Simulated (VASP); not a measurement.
Set up this calculation in VASP 6.6.1, as the native input.

- Task: single point
- Functional: r2SCAN
- Potentials or basis: VASP PAW PBE potentials, release 64 (Ni)
- Cutoff: 520 eV
- k mesh: 12 × 12 × 12
- Occupations: fermi-dirac, width 0.1 eV
- Spin: no spin polarisation
- Dipole correction: no
- Further INCAR settings: ALGO = Normal; EDIFF = 1e-06; NBANDS = 17

Crystal: Ni.

```xyz
2
Lattice="0.0000 2.6037 2.6037 2.6037 0.0000 2.6037 2.6037 2.6037 0.0000" Properties=species:S:1:pos:R:3 pbc="T T T"
Ni    0.6509    0.6509    0.6509
Ni    4.5565    4.5565    4.5565
```

This cell differs from its parent crystal: volume scaled by 1.12.

One way to write it, as run:

POSCAR

```
Ni
1.0
    0.0000000000      2.6037263125      2.6037263125
    2.6037263125      0.0000000000      2.6037263125
    2.6037263125      2.6037263125      0.0000000000
Ni
2
Direct
    0.1250000000      0.1250000000      0.1250000000
    0.8750000000      0.8750000000      0.8750000000
```

INCAR.step1

```
PREC = Accurate ; ENCUT = 520
ISMEAR = -1 ; SIGMA = 0.1
LREAL = False ; LASPH = True
NELM = 100 ; NBANDS = 17
GGA = PE ; ALGO = Normal
EDIFF = 1E-4 ; LWAVE = True
LCHARG = False
```

INCAR.step2

```
PREC = Accurate ; ENCUT = 520
EDIFF = 1E-6 ; ISMEAR = -1
SIGMA = 0.1 ; LREAL = False
LASPH = True ; NELM = 100
ALGO = Normal ; ISIF = 2
LWAVE = False ; LCHARG = False
METAGGA = R2SCAN ; LMIXTAU = True
NBANDS = 17 ; ISTART = 1
```

KPOINTS

```
regular mesh
0
Gamma
  12 12 12
```

Potentials or basis: VASP PAW PBE potentials, release 64 (Ni).

Command:

```bash
$ cat potpaw_PBE.64/Ni/POTCAR > POTCAR
$ cp INCAR.step1 INCAR
$ mpirun -np 1 vasp_std > vasp.out
$ cp INCAR.step2 INCAR
$ mpirun -np 1 vasp_std > vasp.out
```

Results of the run:

The pressure is -8.9 GPa. The band gap on the k mesh is zero (band 10 reaches 3.84 eV, above the bottom of band 11 at 3.57 eV).

Caveat: the PAW data sets were made with another functional, which shifts forces and pressure a little; the run has no spin polarisation.

Wall time 96 s on 1 thread of Intel(R) Xeon(R) Platinum 8488C (Sapphire Rapids), on a shared host, peak memory 0.18 GiB.
